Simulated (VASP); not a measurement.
# Mo (Fd-3m) in VASP: notebook

Mo is run at these levels: PBE; tasks: single point.

Program: VASP 6.6.1. These are calculated values, not measurements. Logs are shortened: lines on timing, memory, paths and dates and some standing lists are left out, and cuts for length are marked.

## Step 1: The cell of the first run

It takes space group Fd-3m (No. 227, cubic). The conventional cell has a = 5.592 Å, b = 5.592 Å, c = 5.592 Å, α = 90.00°, β = 90.00°, γ = 90.00°. Within 3.2 Å of Mo (site symmetry -43m) lie 4 Mo at 2.42 Å.

## Step 2: Single point, PBE (volume scaled by 0.95)

Contents of INCAR:

```
SYSTEM = Mo
PREC     = Accurate       ! precision mode
ENCUT    = 520            ! plane-wave cutoff, eV
EDIFF    = 1E-6           ! SCF threshold, eV
ISMEAR   = -1             ! smearing method
SIGMA    = 0.05           ! smearing width, eV
LREAL    = .False.        ! projectors in reciprocal space
LASPH    = .True.         ! aspherical terms in the spheres
NELM     = 100            ! most SCF steps
ALGO     = Normal         ! electronic algorithm
ISIF     = 2              ! what is computed and relaxed
LWAVE    = .False.        ! write WAVECAR
LCHARG   = .True.         ! write CHGCAR
GGA      = PE             ! functional
LELF     = .True.         ! ELF
LVHAR    = .True.       
NBANDS   = 21             ! bands
```

Contents of KPOINTS:

```
regular mesh
0
Gamma
  11 11 11
  0 0 0
```

Contents of POSCAR:

```
Mo
1.0
    0.0000000000      2.7958731180      2.7958731180
    2.7958731180      0.0000000000      2.7958731180
    2.7958731180      2.7958731180      0.0000000000
Mo
2
Direct
    0.0000000000      0.0000000000      0.0000000000
    0.2500000000      0.2500000000      0.2500000000
```

Potentials or basis: VASP PAW PBE potentials, release 64 (Mo_sv).

Launch:

```console
$ cat potpaw_PBE.64/Mo_sv/POTCAR > POTCAR
$ mpirun -np 1 vasp_std > vasp.out
```

OUTCAR:

```text
SYSTEM = Mo
   PREC = Accurate
   ENCUT = 520
   EDIFF = 1E-6
   ISMEAR = -1
   LREAL = .False.
   LASPH = .True.
   NELM = 100
   ISIF = 2
   GGA = PE

 ion  position               nearest neighbor table
   1  0.000  0.000  0.000-   2 2.42   2 2.42   2 2.42   2 2.42
   2  0.250  0.250  0.250-   1 2.42   1 2.42   1 2.42   1 2.42

  LATTYP: Found a face centered cubic cell.
 ALAT       =     5.5917462360

  Lattice vectors:

 A1 = (   0.0000000000,   2.7958731180,   2.7958731180)
 A2 = (   2.7958731180,   0.0000000000,   2.7958731180)
 A3 = (   2.7958731180,   2.7958731180,   0.0000000000)

Analysis of symmetry for initial positions (statically):
=====================================================================
 Subroutine PRICEL returns:
 Original cell was already a primitive cell.

 Routine SETGRP: Setting up the symmetry group for a
 face centered cubic supercell.

 Subroutine GETGRP returns: Found 48 space group operations
 (whereof 24 operations were pure point group operations)
 out of a pool of 48 trial point group operations.

The static configuration has the point symmetry T_d .
 The point group associated with its full space group is O_h .

Analysis of symmetry for dynamics (positions and initial velocities):
=====================================================================
 Subroutine PRICEL returns:
 Original cell was already a primitive cell.

 Routine SETGRP: Setting up the symmetry group for a
 face centered cubic supercell.

 Subroutine GETGRP returns: Found 48 space group operations
 (whereof 24 operations were pure point group operations)
 out of a pool of 48 trial point group operations.

The dynamic configuration has the point symmetry T_d .
 The point group associated with its full space group is O_h .

 Subroutine INISYM returns: Found 48 space group operations
 (whereof 24 operations are pure point group operations),
 and found     1 'primitive' translations

----------------------------------------------------------------------------------------

                                     Primitive cell

  volume of cell :      43.7102

  direct lattice vectors                    reciprocal lattice vectors
     0.000000000  2.795873118  2.795873118    -0.178835011  0.178835011  0.178835011
     2.795873118  0.000000000  2.795873118     0.178835011 -0.178835011  0.178835011
     2.795873118  2.795873118  0.000000000     0.178835011  0.178835011 -0.178835011

  length of vectors
     3.953961682  3.953961682  3.953961682     0.309751325  0.309751325  0.309751325

  position of ions in fractional coordinates (direct lattice)
     0.000000000  0.000000000  0.000000000
     0.250000000  0.250000000  0.250000000

  ion indices of the primitive-cell ions
   primitive index   ion index
                 1           1
                 2           2

----------------------------------------------------------------------------------------

 KPOINTS: regular mesh

Automatic generation of k-mesh.
 Grid dimensions read from file:
 generate k-points for:   11   11   11

 Generating k-lattice:

  Cartesian coordinates                     Fractional coordinates (reciprocal lattice)
    -0.016257728  0.016257728  0.016257728     0.090909091  0.000000000  0.000000000
     0.016257728 -0.016257728  0.016257728     0.000000000  0.090909091  0.000000000
     0.016257728  0.016257728 -0.016257728     0.000000000  0.000000000  0.090909091

  Length of vectors
     0.028159211  0.028159211  0.028159211

  Shift w.r.t. Gamma in fractional coordinates (k-lattice)
     0.000000000  0.000000000  0.000000000

 Subroutine IBZKPT returns following result:
 ===========================================

 Found     56 irreducible k-points:

 Following reciprocal coordinates:
            Coordinates               Weight
  0.000000  0.000000  0.000000      1.000000
  0.090909  0.000000  0.000000      8.000000
  0.181818  0.000000  0.000000      8.000000
  0.272727  0.000000  0.000000      8.000000
  0.363636  0.000000  0.000000      8.000000
  0.454545  0.000000  0.000000      8.000000
[... 16 lines left out ...]
 -0.272727  0.181818  0.000000     24.000000
 -0.181818  0.181818  0.000000     12.000000
 [... further k-points ...]
   k-points           NKPTS =     56   k-points in BZ     NKDIM =     56   number of bands    NBANDS=     21
   number of dos      NEDOS =    301   number of ions     NIONS =      2
   total plane-waves  NPLWV =  27000
   dimension x,y,z NGX =    30 NGY =   30 NGZ =   30
   dimension x,y,z NGXF=    60 NGYF=   60 NGZF=   60
   ions per type =               2
   NGX,Y,Z   is equivalent  to a cutoff of  12.61, 12.61, 12.61 a.u.
   NGXF,Y,Z  is equivalent  to a cutoff of  25.23, 25.23, 25.23 a.u.
 SYSTEM =  Mo
   PREC   = accura    normal or accurate (medium, high low for compatibility)
   ISTART =      0    job   : 0-new  1-cont  2-samecut
   ICHARG =      2    charge: 1-file 2-atom 10-const
   ISPIN  =      1    spin polarized calculation?
   LNONCOLLINEAR =      F non collinear calculations
   LSORBIT =      F    spin-orbit coupling
   LASPH  =      T    aspherical Exc in radial PAW
   ENCUT  =  520.0 eV  38.22 Ry    6.18 a.u.   7.35  7.35  7.35*2*pi/ulx,y,z
   NELM   =    100;   NELMIN=  2; NELMDL= -5     # of ELM steps
   EDIFF  = 0.1E-05   stopping-criterion for ELM
   LREAL  =      F    real-space projection
   EDIFFG = 0.1E-04   stopping-criterion for IOM
   NSW    =      0    number of steps for IOM
   IBRION =     -1    ionic relax: 0-MD 1-quasi-New 2-CG
   NFREE  =      0    steps in history (QN), initial steepest desc. (CG)
   ISIF   =      2    stress and relaxation
   ISYM   =      2    0-nonsym 1-usesym 2-fastsym
   POTIM  = 0.5000    time-step for ionic-motion
   TEBEG  =    0.0;   TEEND  =   0.0 temperature during run
   PSTRESS=    0.0 pullay stress
   NELECT =      28.0000    total number of electrons
   NUPDOWN=      -1.0000    fix difference up-down
   EMIN   =  10.00;   EMAX   =-10.00  energy-range for DOS
   EFERMI =   0.00;   METHOD = LEGACY
   ISMEAR =    -1;   SIGMA  =   0.05  broadening in eV -4-tet -1-fermi 0-gaus
   EFERMI_NEDOS =   21; number of points for ismear=-14 and -15
   IALGO  =     38    algorithm
   IMIX   =      4    mixing-type and parameters
     AMIX     =   0.40;   BMIX     =  1.00
     AMIX_MAG =   1.60;   BMIX_MAG =  1.00
  volume/ion in A,a.u.               =      21.86       147.49
  Fermi-wavevector in a.u.,A,eV,Ry     =   1.411237  2.666852 27.097237  1.991591
  Thomas-Fermi vector in A             =   2.533109
   LORBIT       =      0    0 simple, 1 ext, 2 COOP (PROOUT), +10 PAW based schemes
   GGA     = PE    functional components
   LHFCALC =     F    Hartree Fock is set to
   AEXX    =    0.0000 exact exchange contribution
   IVDW    =     0    specifies the selected vdW correction
   LEPSILON=     F    determine dielectric tensor
   LRPA    =     F    only Hartree local field effects (RPA)
 non-spin polarized calculation
  energy-cutoff  :      520.00
  volume of cell :       43.71
 maximum number of plane-waves:      1243
 NGX is ok and might be reduce to    30
   NGX = 15   NGY = 15   NGZ = 15

 number of electron      28.0000004 magnetization

 Free energy of the ion-electron system (eV)
  ---------------------------------------------------
  ext. energy  EPLUGINS =         0.00000000
  ---------------------------------------------------
  free energy    TOTEN  =       -17.37771818 eV

  energy without entropy =      -17.35674993  energy(sigma->0) =      -17.36723405

 E-fermi :   7.4845     XC(G=0): -11.1051

 val. band max:        7.4837331743   @ k =  -0.2727   0.2727   0.0000
 cond. band min:       7.4872743272   @ k =   0.3636   0.1818   0.0909
 fundamental gap:      0.0035411529
 Fermi energy:         7.4844835291

 k-point     1 :       0.0000    0.0000    0.0000
  band No.  band energies     occupation
      1     -53.0229      2.00000
      2     -52.2137      2.00000
      3     -27.4582      2.00000
      4     -27.4582      2.00000
      5     -27.4582      2.00000
      6     -26.2023      2.00000
[... 13 lines left out ...]
     20      18.9988      0.00000
     21      19.7694      0.00000

 k-point     2 :       0.0909    0.0000    0.0000
  band No.  band energies     occupation
      1     -53.0110      2.00000
      2     -52.2264      2.00000
      3     -27.4714      2.00000
      4     -27.4714      2.00000
      5     -27.4576      2.00000
      6     -26.2025      2.00000
[... 13 lines left out ...]
     20      18.2897      0.00000
     21      19.8372      0.00000

 k-point     3 :       0.1818    0.0000    0.0000
  band No.  band energies     occupation
      1     -52.9773      2.00000
      2     -52.2626      2.00000
      3     -27.5055      2.00000
      4     -27.5055      2.00000
      5     -27.4565      2.00000
      6     -26.2022      2.00000
[... 13 lines left out ...]
     20      17.5747      0.00000
     21      18.6526      0.00000

 k-point     4 :       0.2727    0.0000    0.0000
  band No.  band energies     occupation
      1     -52.9273      2.00000
      2     -52.3159      2.00000
      3     -27.5474      2.00000
      4     -27.5474      2.00000
      5     -27.4564      2.00000
      6     -26.2002      2.00000
[... 13 lines left out ...]
     20      15.9706      0.00000
     21      17.6496      0.00000

 k-point     5 :       0.3636    0.0000    0.0000
  band No.  band energies     occupation
      1     -52.8720      2.00000
      2     -52.3741      2.00000
      3     -27.5836      2.00000
      4     -27.5836      2.00000
      5     -27.4576      2.00000
      6     -26.1967      2.00000
[... 13 lines left out ...]
     20      13.9697      0.00000
     21      17.4763      0.00000
[... 382 lines left out ...]
     20      12.3570      0.00000
     21      16.1628      0.00000

 k-point    22 :      -0.3636    0.1818    0.0000
  band No.  band energies     occupation
      1     -52.8030      2.00000
      2     -52.4460      2.00000
      3     -27.7306      2.00000
      4     -27.6252      2.00000
      5     -27.2672      2.00000
      6     -26.3805      2.00000
[... 13 lines left out ...]
     20      12.9904      0.00000
     21      16.0045      0.00000

 k-point    23 :      -0.2727    0.1818    0.0000
  band No.  band energies     occupation
      1     -52.8533      2.00000
      2     -52.3937      2.00000
      3     -27.7001      2.00000
      4     -27.5869      2.00000
      5     -27.3113      2.00000
      6     -26.3385      2.00000
[... 13 lines left out ...]
     20      14.6475      0.00000
     21      16.1952      0.00000

 k-point    24 :      -0.1818    0.1818    0.0000
  band No.  band energies     occupation
      1     -52.9082      2.00000
      2     -52.3360      2.00000
      3     -27.6433      2.00000
      4     -27.5452      2.00000
      5     -27.3667      2.00000
      6     -26.2871      2.00000
[... 13 lines left out ...]
     20      16.5732      0.00000
     21      16.7708      0.00000

 [... further k-points ...]

------------------------ aborting loop because EDIFF is reached ----------------------------------------

  FORCE on cell =-STRESS in cart. coord.  units (eV):
  Direction    XX          YY          ZZ          XY          YZ          ZX
  --------------------------------------------------------------------------------------
  -------------------------------------------------------------------------------------
  Total        1.7776530      1.7776530      1.7776530     -0.0000000      0.0000000     -0.0000000
  in kB       65.1591185     65.1591185     65.1591185     -0.0000000      0.0000000     -0.0000000
  external PRESSURE =      65.1591185 kB  Pullay stress =       0.0000000 kB

 VOLUME and BASIS-vectors are now :
 -----------------------------------------------------------------------------
  energy-cutoff  :      520.00
  volume of cell :       43.71
      direct lattice vectors                 reciprocal lattice vectors
     0.000000000  2.795873118  2.795873118    -0.178835011  0.178835011  0.178835011
     2.795873118  0.000000000  2.795873118     0.178835011 -0.178835011  0.178835011
     2.795873118  2.795873118  0.000000000     0.178835011  0.178835011 -0.178835011

 POSITION                                       TOTAL-FORCE (eV/Angst)
 -----------------------------------------------------------------------------------
      0.00000      0.00000      0.00000        -0.000000     -0.000000     -0.000000
      1.39794      1.39794      1.39794         0.000000      0.000000      0.000000
 -----------------------------------------------------------------------------------
    total drift:                                0.000000     -0.000000      0.000000

  FREE ENERGIE OF THE ION-ELECTRON SYSTEM (eV)
  ---------------------------------------------------
  free  energy   TOTEN  =       -17.3777181773 eV

  energy  without entropy=      -17.3567499321  energy(sigma->0) =      -17.36723405
```

Wall time 41 s (1 thread of Intel Xeon Platinum 8259CL at 2.50GHz (Skylake/Cascade Lake), shared host); peak memory 0.19 GiB.

What came out:

* Free energy: -17.3777 eV
* Pressure: 6.5 GPa
* Band gap on the k mesh: zero (band 14 reaches 7.70 eV, above the bottom of band 15 at 7.25 eV)

Levels at points of the mesh, in eV from the Fermi level:
```
           k point  band 11  band 12  band 13  band 14  band 15  band 16  band 17  band 18
(0.00, 0.00, 0.00)    -2.42    -1.42    -1.42    -1.42     1.36     1.36     1.36     4.61
```

## Step 3: Single point, PBE (volume scaled by 0.975)

Contents of INCAR:

```
  PREC = Accurate
  ENCUT = 520
  EDIFF = 1E-6
  ISMEAR = -1
  SIGMA = 0.05
  LREAL = False
  LASPH = True
  NELM = 100
  ALGO = Normal
  ISIF = 2
  LWAVE = False
  LCHARG = True
  GGA = PE
  LELF = True
  LVHAR = True
  NBANDS = 21
```

Contents of KPOINTS:

```
Automatic mesh
0
Gamma
  11 11 11
```

Contents of POSCAR:

```
Mo
1.0
    0.0000000000      2.8201862786      2.8201862786
    2.8201862786      0.0000000000      2.8201862786
    2.8201862786      2.8201862786      0.0000000000
Mo
2
Direct
    0.0000000000      0.0000000000      0.0000000000
    0.2500000000      0.2500000000      0.2500000000
```

Potentials or basis: VASP PAW PBE potentials, release 64 (Mo_sv).

Launch:

```console
$ cat potpaw_PBE.64/Mo_sv/POTCAR > POTCAR
$ mpirun -np 1 vasp_std > vasp.out
```

Wall time 40 s (1 thread of Intel Xeon Platinum 8259CL at 2.50GHz (Skylake/Cascade Lake), shared host); peak memory 0.19 GiB.

Results (log left out):

* Free energy: -17.4129 eV
* Pressure: 3.2 GPa
* Band gap on the k mesh: zero (band 14 reaches 7.40 eV, above the bottom of band 15 at 6.95 eV)

Levels at points of the mesh, in eV from the Fermi level:
| k point | band 11 | band 12 | band 13 | band 14 | band 15 | band 16 | band 17 | band 18 |
| --- | --- | --- | --- | --- | --- | --- | --- | --- |
| (0.00, 0.00, 0.00) | -2.31 | -1.38 | -1.38 | -1.38 | 1.33 | 1.33 | 1.33 | 4.47 |

(Part 1 of 2 ends here.)
